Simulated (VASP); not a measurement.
# Sc3Te2 (P-6m2) in VASP: single point with PBE

Aim: the single point of Sc3Te2 with PBE.

Program: VASP 6.6.1. These are calculated values, not measurements. Logs are shortened: lines on timing, memory, paths and dates and some standing lists are left out, and cuts for length are marked.

## (1) The cell of the first run

Symmetry: P-6m2, No. 187, hexagonal system. Conventional cell: a = 4.956 Å, b = 4.956 Å, c = 5.996 Å, α = 90.00°, β = 90.00°, γ = 120.00°. Sc (site symmetry 3m) has 5 Sc at 2.85 to 3.20 Å and 6 Te at 3.20 to 3.26 Å within 3.8 Å. Within 3.8 Å of Sc (site symmetry -6m2) lie 5 Te at 2.86 to 3.00 Å and 6 Sc at 3.20 Å. Te (site symmetry -6m2) has 8 Sc at 3.00 to 3.26 Å within 3.9 Å. Within 3.8 Å of Te (site symmetry -6m2) lie 9 Sc at 2.86 to 3.20 Å.

## (2) Single point, PBE

Input file POSCAR:

```
Sc3Te2
1.0
    4.9563629892      0.0000000000      0.0000000000
   -2.4781814946      4.2923362591      0.0000000000
    0.0000000000      0.0000000000      5.9955416653
Sc Te
3 2
Direct
    0.0000000000      0.0000000000      0.7620260750
    0.0000000000      0.0000000000      0.2379739250
    0.6666666667      0.3333333333      0.0000000000
    0.6666666667      0.3333333333      0.5000000000
    0.3333333333      0.6666666667      0.0000000000
```

Input file INCAR.step1:

```
SYSTEM = Sc3Te2
PREC = Accurate
ENCUT = 520
EDIFF = 1E-6
ISMEAR = 0
SIGMA = 0.1
LREAL = .FALSE.
LASPH = .TRUE.
NELM = 60
ALGO = Fast
ISIF = 2
LWAVE = .FALSE.
LCHARG = .TRUE.
LMAXMIX = 4
GGA = PE
NBANDS = 30
```

Input file KPOINTS.step1:

```
Automatic mesh
0
G
  12 12 6
  0 0 0
```

Input file INCAR.step2:

```
SYSTEM = Sc3Te2
PREC = Accurate
ENCUT = 520
EDIFF = 1E-6
ISMEAR = -5
SIGMA = 0.1
LREAL = .FALSE.
LASPH = .TRUE.
NELM = 60
ALGO = Fast
ISIF = 2
LWAVE = .FALSE.
LCHARG = .FALSE.
LMAXMIX = 4
GGA = PE
LORBIT = 10
NEDOS = 2001
ICHARG = 11
```

Input file KPOINTS.step2:

```
Automatic mesh
0
G
  18 18 9
  0 0 0
```

Potentials or basis: VASP PAW PBE potentials, release 64 (Sc_sv, Te).

Command:

```sh
cat potpaw_PBE.64/Sc_sv/POTCAR potpaw_PBE.64/Te/POTCAR > POTCAR
cp INCAR.step1 INCAR
cp KPOINTS.step1 KPOINTS
mpirun -np 1 vasp_std > vasp.out
cp INCAR.step2 INCAR
cp KPOINTS.step2 KPOINTS
mpirun -np 1 vasp_std > vasp.out
```

OUTCAR:

```text
SYSTEM = Sc3Te2
   PREC = Accurate
   ENCUT = 520
   EDIFF = 1E-6
   ISMEAR = -5
   LREAL = .FALSE.
   LASPH = .TRUE.
   NELM = 60
   ISIF = 2
   GGA = PE
   LORBIT = 10
   ICHARG = 11

 ion  position               nearest neighbor table
   1  0.000  0.000  0.762-   2 2.85   2 3.14   5 3.20   3 3.20   3 3.20   5 3.20   3 3.20   5 3.20
                             4 3.26   4 3.26   4 3.26
   2  0.000  0.000  0.238-   1 2.85   1 3.14   3 3.20   5 3.20   3 3.20   5 3.20   3 3.20   5 3.20
                             4 3.26   4 3.26   4 3.26
   3  0.667  0.333  0.000-   5 2.86   5 2.86   5 2.86   4 3.00   4 3.00   1 3.20   2 3.20   1 3.20
                             2 3.20   1 3.20   2 3.20
   4  0.667  0.333  0.500-   3 3.00   3 3.00   1 3.26   2 3.26   1 3.26   2 3.26   1 3.26   2 3.26

   5  0.333  0.667  0.000-   3 2.86   3 2.86   3 2.86   1 3.20   2 3.20   2 3.20   1 3.20   2 3.20
                             1 3.20

  LATTYP: Found a hexagonal cell.
 ALAT       =     4.9563629892
 C/A-ratio  =     1.2096655710

  Lattice vectors:

 A1 = (   4.9563629892,   0.0000000000,   0.0000000000)
 A2 = (  -2.4781814946,   4.2923362591,   0.0000000000)
 A3 = (   0.0000000000,   0.0000000000,   5.9955416653)

Analysis of symmetry for initial positions (statically):
=====================================================================
 Subroutine PRICEL returns:
 Original cell was already a primitive cell.

 Routine SETGRP: Setting up the symmetry group for a
 hexagonal supercell.

 Subroutine GETGRP returns: Found 12 space group operations
 (whereof 12 operations were pure point group operations)
 out of a pool of 24 trial point group operations.

The static configuration has the point symmetry D_3h.

Analysis of symmetry for dynamics (positions and initial velocities):
=====================================================================
 Subroutine PRICEL returns:
 Original cell was already a primitive cell.

 Routine SETGRP: Setting up the symmetry group for a
 hexagonal supercell.

 Subroutine GETGRP returns: Found 12 space group operations
 (whereof 12 operations were pure point group operations)
 out of a pool of 24 trial point group operations.

The dynamic configuration has the point symmetry D_3h.

 Subroutine INISYM returns: Found 12 space group operations
 (whereof 12 operations are pure point group operations),
[... 112 lines left out ...]
   POTIM  = 0.5000    time-step for ionic-motion
   TEBEG  =    0.0;   TEEND  =   0.0 temperature during run
   PSTRESS=    0.0 pullay stress
   NELECT =      45.0000    total number of electrons
   NUPDOWN=      -1.0000    fix difference up-down
   EMIN   =  10.00;   EMAX   =-10.00  energy-range for DOS
   EFERMI =   0.00;   METHOD = LEGACY
   ISMEAR =    -5;   SIGMA  =   0.10  broadening in eV -4-tet -1-fermi 0-gaus
   EFERMI_NEDOS =   21; number of points for ismear=-14 and -15
   IALGO  =     68    algorithm
   IMIX   =      4    mixing-type and parameters
     AMIX     =   0.40;   BMIX     =  1.00
     AMIX_MAG =   1.60;   BMIX_MAG =  1.00
  volume/ion in A,a.u.               =      25.51       172.15
  Fermi-wavevector in a.u.,A,eV,Ry     =   1.156779  2.185996 18.206483  1.338139
  Thomas-Fermi vector in A             =   2.293397
   LORBIT       =     10    0 simple, 1 ext, 2 COOP (PROOUT), +10 PAW based schemes
   GGA     = PE    functional components
   LHFCALC =     F    Hartree Fock is set to
   AEXX    =    0.0000 exact exchange contribution
   IVDW    =     0    specifies the selected vdW correction
   LEPSILON=     F    determine dielectric tensor
   LRPA    =     F    only Hartree local field effects (RPA)
 non-spin polarized calculation
 RMM-DIIS sequential band-by-band and
 Fermi weights with tetrahedron method with Bloechl corrections
  energy-cutoff  :      520.00
  volume of cell :      127.55
 maximum number of plane-waves:      3461
 NGX is ok and might be reduce to    40

 number of electron      45.0000006 magnetization

 Free energy of the ion-electron system (eV)
  ---------------------------------------------------
  ext. energy  EPLUGINS =         0.00000000
  ---------------------------------------------------
  free energy    TOTEN  =       -28.29119675 eV

  energy without entropy =      -28.29119675  energy(sigma->0) =      -28.29119675

 E-fermi :   6.3577     XC(G=0):  -9.8370

 val. band max:        6.3633706006   @ k =   0.1111   0.0556   0.4444
 cond. band min:       6.3507574551   @ k =   0.0556   0.0556   0.0000
 fundamental gap:     -0.0126131455
 Fermi energy:         6.3576805788

 k-point     1 :       0.0000    0.0000    0.0000
  band No.  band energies     occupation
      1     -43.4191      2.00000
      2     -43.3548      2.00000
      3     -42.9565      2.00000
      4     -22.2610      2.00000
      5     -22.1339      2.00000
      6     -22.1339      2.00000
[... 709 lines left out ...]
     26       7.4914      0.00000
     27       7.8339      0.00000

 [... further k-points ...]

------------------------ aborting loop because EDIFF is reached ----------------------------------------

  FORCE on cell =-STRESS in cart. coord.  units (eV):
  Direction    XX          YY          ZZ          XY          YZ          ZX
  --------------------------------------------------------------------------------------
  -------------------------------------------------------------------------------------
  Total        0.0416388      0.0416388      0.3129853      0.0000000     -0.0000000      0.0000000
  in kB        0.5230261      0.5230261      3.9314187      0.0000000     -0.0000000      0.0000000
  external PRESSURE =       1.6591570 kB  Pullay stress =       0.0000000 kB

 VOLUME and BASIS-vectors are now :
 -----------------------------------------------------------------------------
  energy-cutoff  :      520.00
  volume of cell :      127.55
      direct lattice vectors                 reciprocal lattice vectors
     4.956362989  0.000000000  0.000000000     0.201760848  0.116486680  0.000000000
    -2.478181495  4.292336259  0.000000000     0.000000000  0.232973360  0.000000000
     0.000000000  0.000000000  5.995541665     0.000000000  0.000000000  0.166790601

 POSITION                                       TOTAL-FORCE (eV/Angst)
 -----------------------------------------------------------------------------------
      0.00000      0.00000      4.56876        -0.000000     -0.000000      0.064422
      0.00000      0.00000      1.42678        -0.000000     -0.000000     -0.064422
      2.47818      1.43078      0.00000         0.000000      0.000000      0.000000
      2.47818      1.43078      2.99777        -0.000000     -0.000000      0.000000
     -0.00000      2.86156      0.00000        -0.000000      0.000000      0.000000
 -----------------------------------------------------------------------------------
    total drift:                               -0.003944      0.002277     -0.000000

  FREE ENERGIE OF THE ION-ELECTRON SYSTEM (eV)
  ---------------------------------------------------
  free  energy   TOTEN  =       -28.2911967468 eV

  energy  without entropy=      -28.2911967468  energy(sigma->0) =      -28.29119675

 total charge

# of ion       s       p       d       tot
------------------------------------------
    1        2.201   6.065   1.182   9.447
    2        2.201   6.065   1.182   9.447
    3        2.199   6.151   1.234   9.585
    4        1.337   2.041   0.035   3.413
    5        1.332   2.044   0.070   3.447
--------------------------------------------------
tot          9.269  22.366   3.704  35.339
```

OSZICAR.step1:

```text
N       E                     dE             d eps       ncg     rms          rms(c)
DAV:   1     0.740431289159E+03    0.74043E+03   -0.19492E+04  4576   0.144E+03
DAV:   2     0.411582148704E+02   -0.69927E+03   -0.68835E+03  6216   0.619E+02
DAV:   3    -0.272198640197E+02   -0.68378E+02   -0.65903E+02  7774   0.214E+02
[... 12 lines left out ...]
RMM:  16    -0.283096160144E+02   -0.12825E-04   -0.14510E-04  5943   0.379E-02    0.529E-03
RMM:  17    -0.283096205295E+02   -0.45151E-05   -0.50397E-05  4786   0.254E-02    0.436E-03
RMM:  18    -0.283096228304E+02   -0.23009E-05   -0.27913E-05  4579   0.170E-02    0.177E-03
RMM:  19    -0.283096239528E+02   -0.11224E-05   -0.11955E-05  4447   0.136E-02    0.153E-03
RMM:  20    -0.283096244901E+02   -0.53728E-06   -0.66070E-06  4337   0.103E-02
   1 F= -.28309624E+02 E0= -.28293861E+02  d E =-.315260E-01
```

It took 17 min on 1 thread of Intel Xeon Platinum 8375C at 2.90GHz (Ice Lake), shared host; peak memory 0.65 GiB.

Results:

```yaml
Valence_electrons_inside_the_program's_atomic_spheres: Sc 9.45, 9.59 (each value once); Te 3.41, 3.45
```

Levels at points of the mesh, in eV from the Fermi level:
```
           k point  band 19  band 20  band 21  band 22  band 23  band 24  band 25  band 26
(0.00, 0.00, 0.00)    -2.79    -1.47    -1.26    -0.42    -0.42    -0.34    -0.34     0.66
(0.50, 0.00, 0.00)    -3.55    -3.19    -1.44    -0.11     0.12     0.23     0.46     1.21
```

Caveat: spin-orbit coupling is left out, which moves the levels of the heavy elements.
